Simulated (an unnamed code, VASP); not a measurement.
CaS3: VASP beside the unnamed code

Contents of INCAR:

```
  PREC = Accurate
  ENCUT = 600
  EDIFF = 1E-6
  ISMEAR = 0
  SIGMA = 0.1
  LREAL = F
  LASPH = T
  NELM = 60
  ALGO = Normal
  ISIF = 3
  LWAVE = F
  LCHARG = F
  GGA = PE
  IBRION = 2
  NSW = 90
  EDIFFG = -0.04
```

Contents of KPOINTS:

```
Automatic mesh
0
Gamma
  8 4 4
```

File POSCAR:

```
CaS3
1.0
    2.2266557400      0.0000000000      0.0000000000
    0.0000000000      3.7446049400      0.0000000000
    0.0000000000      0.0000000000      4.5403922300
Ca S
1 3
Direct
    0.5000000000      0.5000000000      0.5000000000
    0.0000000000      0.0000000000      0.2558544800
    0.0000000000      0.0000000000      0.7441455200
    0.0000000000      0.5000000000      0.0000000000
```

Input for the unnamed code:

```yaml
crystal:
  lattice:
    - [2.22665574, 0.0, 0.0]
    - [0.0, 3.74460494, 0.0]
    - [0.0, 0.0, 4.54039223]
  atoms:
    - { symbol: Ca, position: [0.5, 0.5, 0.5] }
    - { symbol: S, position: [0.0, 0.0, 0.25585448] }
    - { symbol: S, position: [0.0, 0.0, 0.74414552] }
    - { symbol: S, position: [0.0, 0.5, 0.0] }
basis:
  ecutwfc: 420
kpoints:
  mp_grid: { grid: [8, 4, 4] }
hamiltonian:
  xc: pbe
scf:
  occupations: { method: gaussian, width: 0.1 }
  lower_state_search: "off"
output:
  forces: true
  stress: true
  eigenvalues: true
relax:
  adjacent_minimum: "off"
  f_tol: 0.04
  max_steps: 70
  cell: { stress_tol: 0.4 }
```

Alike in both runs: task relaxation of cell and atoms; functional PBE; k mesh 8 × 4 × 4; occupations gaussian, width 0.1 eV; no spin polarisation.

|  | VASP | unnamed code |
| --- | --- | --- |
| version | VASP 6.6.1 | unnamed code |
| potentials or method | VASP PAW PBE potentials, release 64 (Ca_sv, S), cutoff 600 eV | scalar-relativistic, plane waves, PAW |
| valence electrons in the cell | 28 | 28 |

```csv
,VASP,unnamed code,unnamed code less VASP
"gap on the k mesh at the Fermi level, each at its own relaxed structure (eV)",none,none,-
relaxed volume (Å³/atom),22.03,22.30,+0.265
relaxed cell length with the largest relative difference (Å),3.650,3.701,+0.0509
```

A gap of «none» marks a metal or a gap that the smearing closes.

The k mesh is coarse, so the values compare programs but aren't converged. Noted on VASP's run: the volume moved by over 15 %.

Run times:

- unnamed code: 34 s of wall time on 1 thread of an Intel Xeon 6975P-C (Granite Rapids), started by `dft run input.yaml --threads 1 --pin off --max-ram 2048MiB --backend cpu --events-out ev --progress --plain --runs-dir out`.

Each run was timed once on a shared host, so it is rough. The unnamed code's time covers its whole relaxation, of 21 steps. The unnamed code was a development build.
